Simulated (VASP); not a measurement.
# Ga4As3P (P-4m2) in VASP: settings compared, part 3 of 3

VASP 6.6.1. The steps go on from the part before.

### Step 5. Single point, r2SCAN

This run uses another cell than the first one, of 22.09 Å³/atom.

Input file POSCAR:

```
Ga4As3P
1.0
    3.9706267320      0.0000000000      0.0000000000
    0.0000000000      3.9706267320      0.0000000000
    0.0000000000      0.0000000000     11.2099046173
P Ga As
1 4 3
Direct
    0.0000000000      0.0000000000      0.0000000000
    0.0000000000      0.5000000000      0.8814179681
    0.5000000000      0.0000000000      0.6272124747
    0.0000000000      0.5000000000      0.3727875253
    0.5000000000      0.0000000000      0.1185820319
    0.5000000000      0.5000000000      0.7542327629
    0.0000000000      0.0000000000      0.5000000000
    0.5000000000      0.5000000000      0.2457672371
```

Input file INCAR.step1:

```
SYSTEM = Ga4As3P
ALGO     = Normal         ! electronic algorithm
EDIFF    = 1E-5           ! SCF threshold, eV
ENCUT    = 550            ! plane-wave cutoff, eV
GGA      = PE             ! functional
GGA_COMPAT= .FALSE.      
ISMEAR   = -1             ! smearing method
LASPH    = .TRUE.         ! aspherical terms in the spheres
LCHARG   = .FALSE.        ! write CHGCAR
LREAL    = .FALSE.        ! projectors in reciprocal space
LWAVE    = .TRUE.         ! write WAVECAR
NBANDS   = 46             ! bands
NELM     = 120            ! most SCF steps
PREC     = Accurate       ! precision mode
SIGMA    = 0.02           ! smearing width, eV
```

Input file INCAR.step2:

```
SYSTEM = Ga4As3P
ALGO     = Normal         ! electronic algorithm
EDIFF    = 1E-6           ! SCF threshold, eV
ENCUT    = 550            ! plane-wave cutoff, eV
GGA_COMPAT= .FALSE.      
ISIF     = 2              ! what is computed and relaxed
ISMEAR   = -1             ! smearing method
ISTART   = 1            
LASPH    = .TRUE.         ! aspherical terms in the spheres
LCHARG   = .FALSE.        ! write CHGCAR
LMIXTAU  = .TRUE.       
LREAL    = .FALSE.        ! projectors in reciprocal space
LWAVE    = .FALSE.        ! write WAVECAR
METAGGA  = R2SCAN         ! meta-GGA
NBANDS   = 46             ! bands
NELM     = 120            ! most SCF steps
PREC     = Accurate       ! precision mode
SIGMA    = 0.02           ! smearing width, eV
```

Input file KPOINTS:

```
k-points
0
G
  6 6 2
  0 0 0
```

On the command line:

```bash
$ cat potpaw_PBE.64/P/POTCAR potpaw_PBE.64/Ga_d/POTCAR potpaw_PBE.64/As/POTCAR > POTCAR
$ cp INCAR.step1 INCAR
$ mpirun -np 1 vasp_std > vasp.out
$ cp INCAR.step2 INCAR
$ mpirun -np 1 vasp_std > vasp.out
```

It took 6.5 min on 1 thread of Intel Xeon 6975P-C (Granite Rapids), shared host; peak memory 0.38 GiB.

Results (log left out):

```yaml
Free_energy: -102.5601 eV
Pressure: 0.0 GPa
Largest_force: 0.008 eV/Å
Band_gap_on_the_k_mesh: 1.25 eV
```

Forces in eV/Å, atoms in the order of the input:
```
P    0.000  0.000  0.000
Ga   0.000  0.000  0.008
Ga   0.000  0.000  0.000
Ga   0.000  0.000  0.000
Ga   0.000  0.000 -0.008
As   0.000  0.000  0.002
As   0.000  0.000  0.000
As   0.000  0.000 -0.002
```

Levels at points of the mesh, in eV from the valence-band top:
```
           k point  band 32  band 33  band 34  band 35  band 36  band 37  band 38  band 39  band 40  band 41
(0.00, 0.00, 0.00)    -1.63    -1.63    -0.02     0.00     0.00     1.25     1.77     1.80     2.32     2.40
(0.50, 0.00, 0.00)    -1.20    -1.18    -1.15    -1.09    -1.05     1.48     1.48     3.01     3.29     4.91
(0.50, 0.50, 0.00)    -3.45    -2.83    -2.77    -2.77    -2.72     1.66     1.91     1.98     1.98     5.03
(0.00, 0.00, 0.50)    -1.77    -0.78    -0.78    -0.57    -0.57     1.65     1.78     2.59     2.67     2.77
(0.50, 0.00, 0.50)    -2.33    -1.68    -1.11    -1.09    -1.09     2.37     2.58     2.58     2.63     4.83
(0.50, 0.50, 0.50)    -3.20    -3.20    -3.18    -3.09    -3.08     2.73     2.89     2.94     3.10     3.10
```

Caveat: the PAW data sets were made with another functional, which shifts forces and pressure a little. A k mesh can miss the band edges.

### Step 6. Single point, r2SCAN

This run uses another cell than the first one, of 22.09 Å³/atom.

POSCAR is that of step 5.

Input file INCAR.step1:

```
PREC = Accurate
ENCUT = 550
ISMEAR = 0
SIGMA = 0.01
LREAL = False
LASPH = True
NELM = 120
NBANDS = 46
GGA = PE
ALGO = Normal
EDIFF = 1E-5
LWAVE = True
LCHARG = False
GGA_COMPAT = False
```

Input file INCAR.step2:

```
PREC = Accurate
ENCUT = 550
EDIFF = 1E-6
ISMEAR = 0
SIGMA = 0.01
LREAL = False
LASPH = True
NELM = 120
ALGO = Normal
ISIF = 2
LWAVE = False
LCHARG = True
METAGGA = R2SCAN
LMIXTAU = True
LELF = True
LVHAR = True
NBANDS = 46
ISTART = 1
GGA_COMPAT = False
```

Input file KPOINTS:

```
regular mesh
0
Gamma
  6 6 2
```

Potentials or basis: VASP PAW PBE potentials, release 64 (P, Ga_d, As).

On the command line:

```bash
$ cat potpaw_PBE.64/P/POTCAR potpaw_PBE.64/Ga_d/POTCAR potpaw_PBE.64/As/POTCAR > POTCAR
$ cp INCAR.step1 INCAR
$ mpirun -np 1 vasp_std > vasp.out
$ cp INCAR.step2 INCAR
$ mpirun -np 1 vasp_std > vasp.out
```

OUTCAR:

```text
PREC = Accurate
   ENCUT = 550
   EDIFF = 1E-6
   ISMEAR = 0
   LREAL = False
   LASPH = True
   NELM = 120
   ISIF = 2
   METAGGA = R2SCAN
   ISTART = 1

 ion  position               nearest neighbor table
   1  0.000  0.000  0.000-   2 2.39   5 2.39   2 2.39   5 2.39
   2  0.000  0.500  0.881-   1 2.39   1 2.39   6 2.44   6 2.44
   3  0.500  0.000  0.627-   6 2.44   6 2.44   7 2.44   7 2.44
   4  0.000  0.500  0.373-   8 2.44   8 2.44   7 2.44   7 2.44
[... 1189 lines left out ...]
  Total       -0.0071057     -0.0071057      0.0509163      0.0000000      0.0000000     -0.0000000
  in kB       -0.0644168     -0.0644168      0.4615804      0.0000000      0.0000000     -0.0000000
  external PRESSURE =       0.1109156 kB  Pullay stress =       0.0000000 kB

 VOLUME and BASIS-vectors are now :
 -----------------------------------------------------------------------------
  energy-cutoff  :      550.00
  volume of cell :      176.73
      direct lattice vectors                 reciprocal lattice vectors
     3.970626732  0.000000000  0.000000000     0.251849410  0.000000000  0.000000000
     0.000000000  3.970626732  0.000000000     0.000000000  0.251849410  0.000000000
     0.000000000  0.000000000 11.209904617     0.000000000  0.000000000  0.089206825

 POSITION                                       TOTAL-FORCE (eV/Angst)
 -----------------------------------------------------------------------------------
      0.00000      0.00000      0.00000         0.000000      0.000000      0.000000
      0.00000      1.98531      9.88061         0.000000     -0.000000      0.008177
      1.98531      0.00000      7.03099        -0.000000     -0.000000      0.000049
      0.00000      1.98531      4.17891         0.000000     -0.000000     -0.000049
      1.98531      0.00000      1.32929        -0.000000     -0.000000     -0.008177
      1.98531      1.98531      8.45488         0.000000      0.000000      0.002234
      0.00000      0.00000      5.60495         0.000000     -0.000000      0.000000
      1.98531      1.98531      2.75503         0.000000     -0.000000     -0.002234
 -----------------------------------------------------------------------------------
    total drift:                                0.000000      0.000000      0.000000

  FREE ENERGIE OF THE ION-ELECTRON SYSTEM (eV)
  ---------------------------------------------------
  free  energy   TOTEN  =      -102.5600784538 eV

  energy  without entropy=     -102.5600784538  energy(sigma->0) =     -102.56007845
```

It took 5.8 min on 1 thread of Intel Xeon 6975P-C (Granite Rapids), shared host; peak memory 0.39 GiB.

Results:

| Property | Result |
| --- | --- |
| Free energy | -102.5601 eV |
| Pressure | 0.0 GPa |
| Largest force | 0.008 eV/Å |
| Band gap on the k mesh | 1.25 eV |

Forces in eV/Å, atoms in the order of the input:
```
P    0.000  0.000  0.000
Ga   0.000  0.000  0.008
Ga   0.000  0.000  0.000
Ga   0.000  0.000  0.000
Ga   0.000  0.000 -0.008
As   0.000  0.000  0.002
As   0.000  0.000  0.000
As   0.000  0.000 -0.002
```

Caveat: the PAW data sets were made with another functional, which shifts forces and pressure a little. A k mesh can miss the band edges.

### Step 7. Overview

```tsv
task	level	cell	cutoff (eV)	smearing	gap on the mesh (eV)	pressure (GPa)	largest force (eV/Å)
relaxation of cell and atoms	PBE	relaxed from a = 3.832, b = 3.832, c = 10.838 Å, 8 atoms, atomic positions A	500	fermi-dirac 0.02 eV	0.47	0.0	-
single point	PBE	a = 3.971, b = 3.971, c = 11.210 Å, 8 atoms, atomic positions B	500	fermi-dirac 0.02 eV	0.77	2.8	0.07
single point	PBE	a = 4.022, b = 4.022, c = 11.348 Å, 8 atoms, atomic positions C	500	fermi-dirac 0.02 eV	0.48	0.1	0.01
single point	r2SCAN	a = 3.971, b = 3.971, c = 11.210 Å, 8 atoms, atomic positions B	550	fermi-dirac 0.02 eV	1.25	0.0	0.01
single point	r2SCAN	a = 3.971, b = 3.971, c = 11.210 Å, 8 atoms, atomic positions B	550	gaussian 0.01 eV	1.25	0.0	0.01
```

Alike in all rows: potentials or basis VASP PAW PBE potentials, release 64 (P, Ga_d, As); no spin polarisation; k mesh 6 × 6 × 2.

Caveats: semilocal functionals underestimate gaps, and a narrow one can read as zero (at least some runs); the PAW data sets were made with another functional, which shifts forces and pressure a little (at least some runs); the volume moved by over 15 % at a fixed basis, so the end points are rough (at least some runs).

Total energies depend on the potentials used, so only differences within one code and one set of settings carry meaning.
